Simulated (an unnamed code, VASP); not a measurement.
BN in VASP and in the unnamed code

File INCAR:

```
SYSTEM = BN
PREC = Accurate
ENCUT = 520
EDIFF = 1E-6
ISMEAR = 0
SIGMA = 0.05
LREAL = .False.
LASPH = .True.
NELM = 80
ALGO = Normal
ISIF = 2
LWAVE = .False.
LCHARG = .False.
GGA = CA
NBANDS = 16
```

The input KPOINTS:

```
regular mesh
0
Gamma
  12 12 4
  0 0 0
```

The input POSCAR:

```
BN
1.0
    2.5684564179      0.0000000000      0.0000000000
   -1.2842282089      2.2243485064      0.0000000000
    0.0000000000      0.0000000000      6.3887784939
B N
2 2
Direct
    0.3333333333      0.6666666667      0.2500000000
    0.6666666667      0.3333333333      0.7500000000
    0.3333333333      0.6666666667      0.7500000000
    0.6666666667      0.3333333333      0.2500000000
```

Input for the unnamed code:

```yaml
crystal:
  lattice:
    - [2.5684564179, 0.0, 0.0]
    - [-1.2842282089, 2.2243485064, 0.0]
    - [0.0, 0.0, 6.3887784939]
  atoms:
    - { symbol: B, position: [0.3333333333, 0.6666666667, 0.25] }
    - { symbol: B, position: [0.6666666667, 0.3333333333, 0.75] }
    - { symbol: "N", position: [0.3333333333, 0.6666666667, 0.75] }
    - { symbol: "N", position: [0.6666666667, 0.3333333333, 0.25] }
basis:
  ecutwfc: 520.0
kpoints:
  mp_grid: { grid: [12, 12, 4] }
hamiltonian:
  xc: lda
  pseudopotentials: { kind: paw, paw: { folder: soft_1 } }
scf:
  occupations: { method: gaussian, width: 0.05 }
output:
  forces: true
  stress: true
  eigenvalues: true
```

Alike in both runs: task single point; functional LDA; k mesh 12 × 12 × 4; occupations gaussian, width 0.05 eV; no spin polarisation.

```csv
,VASP,unnamed code
version,VASP 6.6.1,unnamed code
potentials or method,"VASP PAW LDA potentials, release 64 (B, N), cutoff 520 eV","scalar-relativistic, plane waves, PAW"
valence electrons in the cell,16,16
```

The unnamed code gave:

* gap on the k mesh at the Fermi level (eV): 3.87
* least direct gap on the mesh (eV): 4.19
* pressure (GPa): -21.1
* traceless stress, the component that is largest in VASP (GPa): 21.37

Task: Estimate VASP's values.

Result: gap on the k mesh at the Fermi level (eV): 3.86; least direct gap on the mesh (eV): 4.18; pressure (GPa): -20.6; traceless stress, the component that is largest in VASP (GPa): 20.69.

LDA's correlation is that of Perdew and Zunger in VASP and of Perdew and Wang (1992) in the unnamed code.

Time and hardware:

|  | VASP | unnamed code |
| --- | --- | --- |
| wall time | not given | 1.3 s |
| run on | 1 core | 1 thread |
| processor | Intel Xeon 8259CL | Intel Xeon 6975P-C (Granite Rapids) |
| launch command | `mpirun -np 1 vasp_std > vasp.out` | `dft run input.yaml --threads 1 --pin off --max-ram 2048MiB --backend cpu --events-out ev --progress --plain --runs-dir out` |

Each time is that of a single run on a shared host, so it is rough. A run may also have computed things that aren't shown. The unnamed code was a development build.
